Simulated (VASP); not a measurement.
# LaZrN2 (P4/mmm) in VASP: further runs

The runs below take LaZrN2 through single point, with PBE, revPBE.

Everything below comes from runs of VASP 6.6.1. Logs are shortened: lines on timing, memory, paths and dates and some standing lists are left out, and cuts for length are marked.

## 1. The cell of the first run

Symmetry: P4/mmm, No. 123, tetragonal system. Conventional cell: a = 4.315 Å, b = 4.315 Å, c = 3.505 Å, α = 90.00°, β = 90.00°, γ = 90.00°. La (site symmetry 4/mmm) has 8 N at 2.78 Å and 2 La at 3.50 Å and 8 Zr at 3.52 Å within 3.7 Å. Zr (site symmetry 4/mmm) has 4 N at 2.16 Å within 2.9 Å. Within 2.9 Å of N (site symmetry mmm) lie 2 Zr at 2.16 Å and 4 La at 2.78 Å.

The cell was generated, and may not be a known phase.

## 2. Single point, PBE

Input file INCAR:

```
SYSTEM = LaZrN2
PREC = Accurate ; ENCUT = 600
EDIFF = 1E-6 ; ISMEAR = 0
SIGMA = 0.1 ; LREAL = .FALSE.
LASPH = .TRUE. ; NELM = 200
ALGO = Normal ; ISIF = 2
LWAVE = .FALSE. ; LCHARG = .FALSE.
GGA = PE ; NBANDS = 24
GGA_COMPAT = .FALSE. ; LMAXMIX = 6
```

Input file KPOINTS:

```
Automatic mesh
0
G
  12 12 14
  0 0 0
```

Input file POSCAR:

```
LaZrN2
1.0
    4.3148290443      0.0000000000      0.0000000000
    0.0000000000      4.3148290443      0.0000000000
    0.0000000000      0.0000000000      3.5048466655
La Zr N
1 1 2
Direct
    0.5000000000      0.5000000000      0.5000000000
    0.0000000000      0.0000000000      0.0000000000
    0.5000000000      0.0000000000      0.0000000000
    0.0000000000      0.5000000000      0.0000000000
```

Potentials or basis: VASP PAW PBE potentials, release 64 (La, Zr_sv, N).

On the command line:

```
$ cat potpaw_PBE.64/La/POTCAR potpaw_PBE.64/Zr_sv/POTCAR potpaw_PBE.64/N/POTCAR > POTCAR
$ mpirun -np 1 vasp_std > vasp.out
```

OUTCAR:

```text
SYSTEM = LaZrN2
   PREC = Accurate
   ENCUT = 600
   EDIFF = 1E-6
   ISMEAR = 0
   LREAL = .FALSE.
   LASPH = .TRUE.
   NELM = 200
   ISIF = 2
   GGA = PE

 ion  position               nearest neighbor table
   1  0.500  0.500  0.500-   2 3.52   2 3.52   2 3.52   2 3.52   2 3.52   2 3.52   2 3.52   2 3.52

   2  0.000  0.000  0.000-   3 2.16   4 2.16   4 2.16   3 2.16   1 3.52   1 3.52   1 3.52   1 3.52
                             1 3.52   1 3.52   1 3.52   1 3.52
   3  0.500  0.000  0.000-   2 2.16   2 2.16
   4  0.000  0.500  0.000-   2 2.16   2 2.16

  LATTYP: Found a simple tetragonal cell.
 ALAT       =     4.3148290443
 C/A-ratio  =     0.8122793811

  Lattice vectors:

 A1 = (   4.3148290443,   0.0000000000,   0.0000000000)
 A2 = (   0.0000000000,   4.3148290443,   0.0000000000)
 A3 = (   0.0000000000,   0.0000000000,   3.5048466655)

Analysis of symmetry for initial positions (statically):
=====================================================================
 Subroutine PRICEL returns:
 Original cell was already a primitive cell.

 Routine SETGRP: Setting up the symmetry group for a
 simple tetragonal supercell.

 Subroutine GETGRP returns: Found 16 space group operations
 (whereof 16 operations were pure point group operations)
 out of a pool of 16 trial point group operations.

The static configuration has the point symmetry D_4h.

Analysis of symmetry for dynamics (positions and initial velocities):
=====================================================================
 Subroutine PRICEL returns:
 Original cell was already a primitive cell.

 Routine SETGRP: Setting up the symmetry group for a
 simple tetragonal supercell.

 Subroutine GETGRP returns: Found 16 space group operations
 (whereof 16 operations were pure point group operations)
 out of a pool of 16 trial point group operations.

The dynamic configuration has the point symmetry D_4h.

 Subroutine INISYM returns: Found 16 space group operations
 (whereof 16 operations are pure point group operations),
 and found     1 'primitive' translations

----------------------------------------------------------------------------------------

                                     Primitive cell

  volume of cell :      65.2524

  direct lattice vectors                    reciprocal lattice vectors
     4.314829044  0.000000000  0.000000000     0.231758892  0.000000000  0.000000000
     0.000000000  4.314829044  0.000000000     0.000000000  0.231758892  0.000000000
     0.000000000  0.000000000  3.504846666     0.000000000  0.000000000  0.285319187

  length of vectors
     4.314829044  4.314829044  3.504846666     0.231758892  0.231758892  0.285319187

  position of ions in fractional coordinates (direct lattice)
     0.500000000  0.500000000  0.500000000
     0.000000000  0.000000000  0.000000000
     0.500000000  0.000000000  0.000000000
     0.000000000  0.500000000  0.000000000

  ion indices of the primitive-cell ions
   primitive index   ion index
                 1           1
                 2           2
                 3           3
                 4           4

----------------------------------------------------------------------------------------

 KPOINTS: Automatic mesh

Automatic generation of k-mesh.
 Grid dimensions read from file:
 generate k-points for:   12   12   14

 Generating k-lattice:

  Cartesian coordinates                     Fractional coordinates (reciprocal lattice)
     0.019313241  0.000000000  0.000000000     0.083333333  0.000000000  0.000000000
     0.000000000  0.019313241  0.000000000     0.000000000  0.083333333  0.000000000
     0.000000000  0.000000000  0.020379942     0.000000000  0.000000000  0.071428571

  Length of vectors
     0.019313241  0.019313241  0.020379942

  Shift w.r.t. Gamma in fractional coordinates (k-lattice)
     0.000000000  0.000000000  0.000000000

 Subroutine IBZKPT returns following result:
 ===========================================

 Found    224 irreducible k-points:

 Following reciprocal coordinates:
            Coordinates               Weight
  0.000000  0.000000  0.000000      1.000000
  0.083333  0.000000  0.000000      4.000000
  0.166667  0.000000  0.000000      4.000000
  0.250000  0.000000  0.000000      4.000000
  0.333333  0.000000  0.000000      4.000000
  0.416667  0.000000  0.000000      4.000000
[... 16 lines left out ...]
  0.333333  0.333333  0.000000      4.000000
  0.416667  0.333333  0.000000      8.000000
 [... further k-points ...]
   k-points           NKPTS =    224   k-points in BZ     NKDIM =    224   number of bands    NBANDS=     24
   number of dos      NEDOS =    301   number of ions     NIONS =      4
   total plane-waves  NPLWV =  36288
   dimension x,y,z NGX =    36 NGY =   36 NGZ =   28
   dimension x,y,z NGXF=    72 NGYF=   72 NGZF=   56
   ions per type =               1   1   2
   NGX,Y,Z   is equivalent  to a cutoff of  13.87, 13.87, 13.28 a.u.
   NGXF,Y,Z  is equivalent  to a cutoff of  27.74, 27.74, 26.56 a.u.
 SYSTEM =  LaZrN2
   PREC   = accura    normal or accurate (medium, high low for compatibility)
   ISTART =      0    job   : 0-new  1-cont  2-samecut
   ICHARG =      2    charge: 1-file 2-atom 10-const
   ISPIN  =      1    spin polarized calculation?
   LNONCOLLINEAR =      F non collinear calculations
   LSORBIT =      F    spin-orbit coupling
   LASPH  =      T    aspherical Exc in radial PAW
   ENCUT  =  600.0 eV  44.10 Ry    6.64 a.u.   8.62  8.62  7.00*2*pi/ulx,y,z
   NELM   =    200;   NELMIN=  2; NELMDL= -5     # of ELM steps
   EDIFF  = 0.1E-05   stopping-criterion for ELM
   LREAL  =      F    real-space projection
   EDIFFG = 0.1E-04   stopping-criterion for IOM
   NSW    =      0    number of steps for IOM
   IBRION =     -1    ionic relax: 0-MD 1-quasi-New 2-CG
   NFREE  =      0    steps in history (QN), initial steepest desc. (CG)
   ISIF   =      2    stress and relaxation
   ISYM   =      2    0-nonsym 1-usesym 2-fastsym
   POTIM  = 0.5000    time-step for ionic-motion
   TEBEG  =    0.0;   TEEND  =   0.0 temperature during run
   PSTRESS=    0.0 pullay stress
   NELECT =      33.0000    total number of electrons
   NUPDOWN=      -1.0000    fix difference up-down
   EMIN   =  10.00;   EMAX   =-10.00  energy-range for DOS
   EFERMI =   0.00;   METHOD = LEGACY
   ISMEAR =     0;   SIGMA  =   0.10  broadening in eV -4-tet -1-fermi 0-gaus
   EFERMI_NEDOS =   21; number of points for ismear=-14 and -15
   IALGO  =     38    algorithm
   IMIX   =      4    mixing-type and parameters
     AMIX     =   0.40;   BMIX     =  1.00
     AMIX_MAG =   1.60;   BMIX_MAG =  1.00
  volume/ion in A,a.u.               =      16.31       110.09
  Fermi-wavevector in a.u.,A,eV,Ry     =   1.304310  2.464788 23.146557  1.701224
  Thomas-Fermi vector in A             =   2.435254
   LORBIT       =      0    0 simple, 1 ext, 2 COOP (PROOUT), +10 PAW based schemes
   GGA     = PE    functional components
   LHFCALC =     F    Hartree Fock is set to
   AEXX    =    0.0000 exact exchange contribution
   IVDW    =     0    specifies the selected vdW correction
   LEPSILON=     F    determine dielectric tensor
   LRPA    =     F    only Hartree local field effects (RPA)
 non-spin polarized calculation
 Gauss-broadening in eV      SIGMA  =   0.10
  energy-cutoff  :      600.00
  volume of cell :       65.25
 maximum number of plane-waves:      2210
 NGX is ok and might be reduce to    36
   NGX = 17   NGY = 17   NGZ = 15

 number of electron      32.9999997 magnetization

 Free energy of the ion-electron system (eV)
  ---------------------------------------------------
  ext. energy  EPLUGINS =         0.00000000
  ---------------------------------------------------
  free energy    TOTEN  =       -35.18813665 eV

  energy without entropy =      -35.18342720  energy(sigma->0) =      -35.18578193

 E-fermi :   8.4236     XC(G=0): -11.0839

 val. band max:        8.4179573494   @ k =   0.3333   0.0833   0.5000
 cond. band min:       8.4480366144   @ k =   0.1667   0.1667   0.2143
 fundamental gap:      0.0300792650
 Fermi energy:         8.4235649390

 k-point     1 :       0.0000    0.0000    0.0000
  band No.  band energies     occupation
      1     -39.7139      2.00000
      2     -23.3176      2.00000
      3     -17.8378      2.00000
      4     -17.8160      2.00000
      5     -17.8160      2.00000
      6      -7.0525      2.00000
[... 16 lines left out ...]
     23      11.7563      0.00000
     24      11.7564      0.00000

 k-point     2 :       0.0833    0.0000    0.0000
  band No.  band energies     occupation
      1     -39.7137      2.00000
      2     -23.3169      2.00000
      3     -17.8375      2.00000
      4     -17.8215      2.00000
      5     -17.8155      2.00000
      6      -7.1331      2.00000
[... 16 lines left out ...]
     23      11.7441      0.00000
     24      11.7591      0.00000

 k-point     3 :       0.1667    0.0000    0.0000
  band No.  band energies     occupation
      1     -39.7134      2.00000
      2     -23.3151      2.00000
      3     -17.8366      2.00000
      4     -17.8364      2.00000
      5     -17.8141      2.00000
      6      -7.3259      2.00000
[... 16 lines left out ...]
     23      11.7681      0.00000
     24      11.8134      0.00000
[... 514 lines left out ...]
 k-point    23 :       0.3333    0.3333    0.0000
  band No.  band energies     occupation
      1     -39.7114      2.00000
      2     -23.2949      2.00000
      3     -17.8932      2.00000
      4     -17.8823      2.00000
      5     -17.8311      2.00000
      6      -7.5889      2.00000
[... 16 lines left out ...]
     23      11.6886      0.00000
     24      11.7443      0.00000

 k-point    24 :       0.4167    0.3333    0.0000
  band No.  band energies     occupation
      1     -39.7111      2.00000
      2     -23.2912      2.00000
      3     -17.9069      2.00000
      4     -17.8899      2.00000
      5     -17.8303      2.00000
      6      -7.6539      2.00000
[... 16 lines left out ...]
     23      11.6643      0.00000
     24      11.7560      0.00000

 [... further k-points ...]

------------------------ aborting loop because EDIFF is reached ----------------------------------------

  FORCE on cell =-STRESS in cart. coord.  units (eV):
  Direction    XX          YY          ZZ          XY          YZ          ZX
  --------------------------------------------------------------------------------------
  -------------------------------------------------------------------------------------
  Total       -0.0163382     -0.0163382     -0.0854751      0.0000000     -0.0000000     -0.0000000
  in kB       -0.4011602     -0.4011602     -2.0987180      0.0000000     -0.0000000     -0.0000000
  external PRESSURE =      -0.9670128 kB  Pullay stress =       0.0000000 kB

 VOLUME and BASIS-vectors are now :
 -----------------------------------------------------------------------------
  energy-cutoff  :      600.00
  volume of cell :       65.25
      direct lattice vectors                 reciprocal lattice vectors
     4.314829044  0.000000000  0.000000000     0.231758892  0.000000000  0.000000000
     0.000000000  4.314829044  0.000000000     0.000000000  0.231758892  0.000000000
     0.000000000  0.000000000  3.504846666     0.000000000  0.000000000  0.285319187

 POSITION                                       TOTAL-FORCE (eV/Angst)
 -----------------------------------------------------------------------------------
      2.15741      2.15741      1.75242         0.000000      0.000000      0.000000
      0.00000      0.00000      0.00000         0.000000      0.000000      0.000000
      2.15741      0.00000      0.00000         0.000000      0.000000      0.000000
      0.00000      2.15741      0.00000         0.000000      0.000000      0.000000
 -----------------------------------------------------------------------------------
    total drift:                                0.000000      0.000000     -0.000000

  FREE ENERGIE OF THE ION-ELECTRON SYSTEM (eV)
  ---------------------------------------------------
  free  energy   TOTEN  =       -35.1881366484 eV

  energy  without entropy=      -35.1834272031  energy(sigma->0) =      -35.18578193
```

Run time: 8.5 min. Hardware: 1 thread of Oxide Virtual Turin-like, shared host; peak memory 0.56 GiB.

What came out:

```
Free energy            : -35.1881 eV
Pressure               : -0.1 GPa
Band gap on the k mesh : zero (an odd number of electrons rules out a gap without spin polarisation)
```

Stress tensor (GPa, compression positive):
```
-0.04  0.00  0.00
 0.00 -0.04  0.00
 0.00  0.00 -0.21
```

Caveat: spin-orbit coupling is left out, which moves the levels of the heavy elements; an odd number of electrons without spin polarisation forces a metal; a magnetic or distorted state may lie lower.

## 3. Single point, revPBE

Input file INCAR:

```
SYSTEM = LaZrN2
PREC = Accurate
ENCUT = 600
EDIFF = 1E-6
ISMEAR = 0
SIGMA = 0.1
LREAL = .FALSE.
LASPH = .TRUE.
NELM = 200
ALGO = Normal
ISIF = 2
LWAVE = .FALSE.
LCHARG = .FALSE.
GGA = RE
NBANDS = 24
GGA_COMPAT = .FALSE.
LMAXMIX = 6
```

Input file KPOINTS:

```
regular mesh
0
G
  12 12 14
  0 0 0
```

POSCAR is that of step 2.

Potentials or basis: VASP PAW PBE potentials, release 64 (La, Zr_sv, N).

On the command line:

```
$ cat potpaw_PBE.64/La/POTCAR potpaw_PBE.64/Zr_sv/POTCAR potpaw_PBE.64/N/POTCAR > POTCAR
$ mpirun -np 1 vasp_std > vasp.out
```

Wall time 7.1 min (1 thread of Oxide Virtual Turin-like, shared host); peak memory 0.56 GiB.

The run converged. Its results:

```
Free energy            : -33.7635 eV
Pressure               : 2.0 GPa
Band gap on the k mesh : zero (an odd number of electrons rules out a gap without spin polarisation)
```

Stress tensor (GPa, compression positive):
```
2.18 0.00 0.00
0.00 2.18 0.00
0.00 0.00 1.56
```

Levels at points of the mesh, in eV from the Fermi level:
```csv
k point,band 13,band 14,band 15,band 16,band 17,band 18,band 19,band 20,band 21,band 22
"(0.00, 0.00, 0.00)",-1.49,-0.82,-0.77,-0.24,-0.24,0.62,1.83,2.31,2.31,3.27
"(0.50, 0.00, 0.00)",-2.03,-1.65,-1.53,-1.24,-1.02,1.94,2.36,2.99,3.00,3.28
"(0.50, 0.50, 0.00)",-3.69,-2.35,-2.35,-1.31,-0.58,2.69,2.80,2.80,3.19,3.22
"(0.00, 0.00, 0.50)",-3.13,-3.00,-0.02,-0.02,0.80,0.80,1.47,2.92,3.38,3.44
"(0.50, 0.00, 0.50)",-3.69,-1.64,-0.95,-0.59,-0.31,2.54,2.98,3.27,3.29,3.36
"(0.50, 0.50, 0.50)",-2.71,-2.59,-2.59,-0.25,0.39,2.88,2.88,2.99,3.30,3.36
```

Caveat: the PAW data sets were made with another functional, which shifts forces and pressure a little; spin-orbit coupling is left out, which moves the levels of the heavy elements; an odd number of electrons without spin polarisation forces a metal; a magnetic or distorted state may lie lower.

The gap in the log of VASP goes by the Fermi energy; the results here count the filled bands.